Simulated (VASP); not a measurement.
# Cu3N (Pm-3m) in VASP: notebook

The runs below take Cu3N through single point, with PBE, r2SCAN.

Program: VASP 6.6.1. These are calculated values, not measurements. Logs are shortened: lines on timing, memory, paths and dates and some standing lists are left out, and cuts for length are marked.

### Step 1. The cell of the first run

It takes space group Pm-3m (No. 221, cubic). Conventional cell: a = 3.829 Å, b = 3.829 Å, c = 3.829 Å, α = 90.00°, β = 90.00°, γ = 90.00°. Within 2.5 Å of Cu (site symmetry 4/mmm) lie 2 N at 1.91 Å. N (site symmetry m-3m) has 6 Cu at 1.91 Å within 2.5 Å.

### Step 2. Single point, PBE

INCAR

```
SYSTEM = Cu3N
PREC = Accurate
ENCUT = 820
EDIFF = 1E-6
ISMEAR = -1
SIGMA = 0.02
LREAL = .FALSE.
LASPH = .TRUE.
NELM = 120
ALGO = Normal
ISIF = 2
LWAVE = .FALSE.
LCHARG = .TRUE.
GGA = PE
LELF = .TRUE.
LVHAR = .TRUE.
NBANDS = 39
GGA_COMPAT = .FALSE.
```

KPOINTS

```
regular mesh
0
G
  6 6 6
  0 0 0
```

POSCAR

```
Cu3N
1.0
    3.8288425879      0.0000000000      0.0000000000
    0.0000000000      3.8288425879      0.0000000000
    0.0000000000      0.0000000000      3.8288425879
Cu N
3 1
Direct
    0.5000000000      0.0000000000      0.0000000000
    0.0000000000      0.5000000000      0.0000000000
    0.0000000000      0.0000000000      0.5000000000
    0.0000000000      0.0000000000      0.0000000000
```

Potentials or basis: VASP PAW PBE potentials, release 64 (Cu_sv_GW, N).

Run with:

```sh
$ cat potpaw_PBE.64/Cu_sv_GW/POTCAR potpaw_PBE.64/N/POTCAR > POTCAR
$ mpirun -np 1 vasp_std > vasp.out
```

OUTCAR:

```text
SYSTEM = Cu3N
   PREC = Accurate
   ENCUT = 820
   EDIFF = 1E-6
   ISMEAR = -1
   LREAL = .FALSE.
   LASPH = .TRUE.
   NELM = 120
   ISIF = 2
   GGA = PE

 ion  position               nearest neighbor table
   1  0.500  0.000  0.000-   4 1.91   4 1.91
   2  0.000  0.500  0.000-   4 1.91   4 1.91
   3  0.000  0.000  0.500-   4 1.91   4 1.91
   4  0.000  0.000  0.000-   1 1.91   2 1.91   3 1.91   3 1.91   2 1.91   1 1.91

  LATTYP: Found a simple cubic cell.
 ALAT       =     3.8288425879

  Lattice vectors:

 A1 = (   3.8288425879,   0.0000000000,   0.0000000000)
 A2 = (   0.0000000000,   3.8288425879,   0.0000000000)
 A3 = (   0.0000000000,   0.0000000000,   3.8288425879)

Analysis of symmetry for initial positions (statically):
=====================================================================
 Subroutine PRICEL returns:
 Original cell was already a primitive cell.

 Routine SETGRP: Setting up the symmetry group for a
 simple cubic supercell.

 Subroutine GETGRP returns: Found 48 space group operations
 (whereof 48 operations were pure point group operations)
 out of a pool of 48 trial point group operations.

The static configuration has the point symmetry O_h .

Analysis of symmetry for dynamics (positions and initial velocities):
=====================================================================
 Subroutine PRICEL returns:
 Original cell was already a primitive cell.

 Routine SETGRP: Setting up the symmetry group for a
 simple cubic supercell.

 Subroutine GETGRP returns: Found 48 space group operations
 (whereof 48 operations were pure point group operations)
 out of a pool of 48 trial point group operations.

The dynamic configuration has the point symmetry O_h .

 Subroutine INISYM returns: Found 48 space group operations
 (whereof 48 operations are pure point group operations),
 and found     1 'primitive' translations

----------------------------------------------------------------------------------------

                                     Primitive cell

  volume of cell :      56.1310

  direct lattice vectors                    reciprocal lattice vectors
     3.828842588  0.000000000  0.000000000     0.261175532  0.000000000  0.000000000
     0.000000000  3.828842588  0.000000000     0.000000000  0.261175532  0.000000000
     0.000000000  0.000000000  3.828842588     0.000000000  0.000000000  0.261175532

  length of vectors
     3.828842588  3.828842588  3.828842588     0.261175532  0.261175532  0.261175532

  position of ions in fractional coordinates (direct lattice)
     0.500000000  0.000000000  0.000000000
     0.000000000  0.500000000  0.000000000
     0.000000000  0.000000000  0.500000000
     0.000000000  0.000000000  0.000000000

  ion indices of the primitive-cell ions
   primitive index   ion index
                 1           1
                 2           2
                 3           3
                 4           4

----------------------------------------------------------------------------------------

 KPOINTS: regular mesh

Automatic generation of k-mesh.
 Grid dimensions read from file:
 generate k-points for:    6    6    6

 Generating k-lattice:

  Cartesian coordinates                     Fractional coordinates (reciprocal lattice)
     0.043529255  0.000000000  0.000000000     0.166666667  0.000000000  0.000000000
     0.000000000  0.043529255  0.000000000     0.000000000  0.166666667  0.000000000
     0.000000000  0.000000000  0.043529255     0.000000000  0.000000000  0.166666667

  Length of vectors
     0.043529255  0.043529255  0.043529255

  Shift w.r.t. Gamma in fractional coordinates (k-lattice)
     0.000000000  0.000000000  0.000000000

 Subroutine IBZKPT returns following result:
 ===========================================

 Found     20 irreducible k-points:

 Following reciprocal coordinates:
            Coordinates               Weight
  0.000000  0.000000  0.000000      1.000000
  0.166667  0.000000  0.000000      6.000000
  0.333333  0.000000  0.000000      6.000000
  0.500000  0.000000  0.000000      3.000000
  0.166667  0.166667  0.000000     12.000000
  0.333333  0.166667  0.000000     24.000000
[... 12 lines left out ...]
  0.500000  0.500000  0.333333      6.000000
  0.500000  0.500000  0.500000      1.000000
   k-points           NKPTS =     20   k-points in BZ     NKDIM =     20   number of bands    NBANDS=     39
   number of dos      NEDOS =    301   number of ions     NIONS =      4
   total plane-waves  NPLWV =  46656
   dimension x,y,z NGX =    36 NGY =   36 NGZ =   36
   dimension x,y,z NGXF=    72 NGYF=   72 NGZF=   72
   ions per type =               3   1
   NGX,Y,Z   is equivalent  to a cutoff of  15.63, 15.63, 15.63 a.u.
   NGXF,Y,Z  is equivalent  to a cutoff of  31.26, 31.26, 31.26 a.u.
 SYSTEM =  Cu3N
   PREC   = accura    normal or accurate (medium, high low for compatibility)
   ISTART =      0    job   : 0-new  1-cont  2-samecut
   ICHARG =      2    charge: 1-file 2-atom 10-const
   ISPIN  =      1    spin polarized calculation?
   LNONCOLLINEAR =      F non collinear calculations
   LSORBIT =      F    spin-orbit coupling
   LASPH  =      T    aspherical Exc in radial PAW
   ENCUT  =  820.0 eV  60.27 Ry    7.76 a.u.   8.94  8.94  8.94*2*pi/ulx,y,z
   NELM   =    120;   NELMIN=  2; NELMDL= -5     # of ELM steps
   EDIFF  = 0.1E-05   stopping-criterion for ELM
   LREAL  =      F    real-space projection
[... 7 lines left out ...]
   TEBEG  =    0.0;   TEEND  =   0.0 temperature during run
   PSTRESS=    0.0 pullay stress
   NELECT =      62.0000    total number of electrons
   NUPDOWN=      -1.0000    fix difference up-down
   EMIN   =  10.00;   EMAX   =-10.00  energy-range for DOS
   EFERMI =   0.00;   METHOD = LEGACY
   ISMEAR =    -1;   SIGMA  =   0.02  broadening in eV -4-tet -1-fermi 0-gaus
   EFERMI_NEDOS =   21; number of points for ismear=-14 and -15
   IALGO  =     38    algorithm
   IMIX   =      4    mixing-type and parameters
     AMIX     =   0.40;   BMIX     =  1.00
     AMIX_MAG =   1.60;   BMIX_MAG =  1.00
  volume/ion in A,a.u.               =      14.03        94.70
  Fermi-wavevector in a.u.,A,eV,Ry     =   1.692276  3.197938 38.964342  2.863798
  Thomas-Fermi vector in A             =   2.773892
   LORBIT       =      0    0 simple, 1 ext, 2 COOP (PROOUT), +10 PAW based schemes
   GGA     = PE    functional components
   LHFCALC =     F    Hartree Fock is set to
   AEXX    =    0.0000 exact exchange contribution
   IVDW    =     0    specifies the selected vdW correction
   LEPSILON=     F    determine dielectric tensor
   LRPA    =     F    only Hartree local field effects (RPA)
 non-spin polarized calculation
  energy-cutoff  :      820.00
  volume of cell :       56.13
 maximum number of plane-waves:      3028
 NGX is ok and might be reduce to    36

 number of electron      61.9999961 magnetization

 Free energy of the ion-electron system (eV)
  ---------------------------------------------------
  ext. energy  EPLUGINS =         0.00000000
  ---------------------------------------------------
  free energy    TOTEN  =       -18.58513579 eV

  energy without entropy =      -18.58510242  energy(sigma->0) =      -18.58511910

 E-fermi :   4.9183     XC(G=0): -11.1306

 val. band max:        4.8110997218   @ k =   0.5000   0.5000   0.5000
 cond. band min:       5.0255865619   @ k =   0.5000   0.5000   0.0000
 fundamental gap:      0.2144868401
 Fermi energy:         4.9183236719

 k-point     1 :       0.0000    0.0000    0.0000
  band No.  band energies     occupation
      1    -107.7286      2.00000
      2    -107.7227      2.00000
      3    -107.7227      2.00000
      4     -65.2949      2.00000
      5     -65.2949      2.00000
      6     -65.2949      2.00000
[... 31 lines left out ...]
     38      16.9231      0.00000
     39      17.1998      0.00000

 k-point     2 :       0.1667    0.0000    0.0000
  band No.  band energies     occupation
      1    -107.7284      2.00000
      2    -107.7232      2.00000
      3    -107.7229      2.00000
      4     -65.2948      2.00000
      5     -65.2948      2.00000
      6     -65.2948      2.00000
[... 31 lines left out ...]
     38      15.6421      0.00000
     39      15.8905      0.00000

 k-point     3 :       0.3333    0.0000    0.0000
  band No.  band energies     occupation
      1    -107.7276      2.00000
      2    -107.7241      2.00000
      3    -107.7228      2.00000
      4     -65.2944      2.00000
      5     -65.2944      2.00000
      6     -65.2943      2.00000
[... 31 lines left out ...]
     38      14.5387      0.00000
     39      14.5712      0.00000

 k-point     4 :       0.5000    0.0000    0.0000
  band No.  band energies     occupation
      1    -107.7265      2.00000
      2    -107.7246      2.00000
      3    -107.7228      2.00000
      4     -65.2941      2.00000
      5     -65.2941      2.00000
      6     -65.2938      2.00000
[... 31 lines left out ...]
     38      13.9638      0.00000
     39      13.9638      0.00000
[... 586 lines left out ...]
     38      12.9372      0.00000
     39      17.2993      0.00000

 k-point    19 :       0.5000    0.5000    0.3333
  band No.  band energies     occupation
      1    -107.7249      2.00000
      2    -107.7248      2.00000
      3    -107.7248      2.00000
      4     -65.3264      2.00000
      5     -65.2792      2.00000
      6     -65.2762      2.00000
[... 31 lines left out ...]
     38      12.6890      0.00000
     39      16.4682      0.00000

 k-point    20 :       0.5000    0.5000    0.5000
  band No.  band energies     occupation
      1    -107.7249      2.00000
      2    -107.7249      2.00000
      3    -107.7249      2.00000
      4     -65.3294      2.00000
      5     -65.2763      2.00000
      6     -65.2763      2.00000
[... 31 lines left out ...]
     38      12.7145      0.00000
     39      15.3489      0.00000

------------------------ aborting loop because EDIFF is reached ----------------------------------------

  FORCE on cell =-STRESS in cart. coord.  units (eV):
  Direction    XX          YY          ZZ          XY          YZ          ZX
  --------------------------------------------------------------------------------------
  -------------------------------------------------------------------------------------
  Total       -0.3294644     -0.3294644     -0.3294644     -0.0000000      0.0000000     -0.0000000
  in kB       -9.4040849     -9.4040849     -9.4040849     -0.0000000      0.0000000     -0.0000000
  external PRESSURE =      -9.4040849 kB  Pullay stress =       0.0000000 kB

 VOLUME and BASIS-vectors are now :
 -----------------------------------------------------------------------------
  energy-cutoff  :      820.00
  volume of cell :       56.13
      direct lattice vectors                 reciprocal lattice vectors
     3.828842588  0.000000000  0.000000000     0.261175532  0.000000000  0.000000000
     0.000000000  3.828842588  0.000000000     0.000000000  0.261175532  0.000000000
     0.000000000  0.000000000  3.828842588     0.000000000  0.000000000  0.261175532

 POSITION                                       TOTAL-FORCE (eV/Angst)
 -----------------------------------------------------------------------------------
      1.91442      0.00000      0.00000         0.000000      0.000000      0.000000
      0.00000      1.91442      0.00000         0.000000      0.000000      0.000000
      0.00000      0.00000      1.91442         0.000000      0.000000      0.000000
      0.00000      0.00000      0.00000         0.000000      0.000000      0.000000
 -----------------------------------------------------------------------------------
    total drift:                                0.000000      0.000000     -0.000000

  FREE ENERGIE OF THE ION-ELECTRON SYSTEM (eV)
  ---------------------------------------------------
  free  energy   TOTEN  =       -18.5851357885 eV

  energy  without entropy=      -18.5851024173  energy(sigma->0) =      -18.58511910
```

It took 3.1 min on 1 thread of Intel Xeon Platinum 8259CL at 2.50GHz (Skylake/Cascade Lake), shared host; peak memory 0.25 GiB.

Results:

| Quantity | Value |
| --- | --- |
| Free energy | -18.5851 eV |
| Pressure | -0.9 GPa |
| Band gap on the k mesh | 0.21 eV (least direct gap 0.75 eV) |

Levels at points of the mesh, in eV from the valence-band top:
```csv
k point,band 29,band 30,band 31,band 32,band 33,band 34
"(0.00, 0.00, 0.00)",-1.77,-1.77,-1.74,0.97,5.19,5.19
"(0.50, 0.00, 0.00)",-1.77,-1.38,-1.38,1.52,3.31,6.63
"(0.50, 0.50, 0.00)",-1.04,-1.04,-0.67,0.21,3.46,4.79
"(0.50, 0.50, 0.50)",0.00,0.00,0.00,0.81,0.81,0.81
```

Caveat: semilocal functionals underestimate gaps, and a narrow one can read as zero. A k mesh can miss the band edges.

(Part 1 of 2 ends here.)
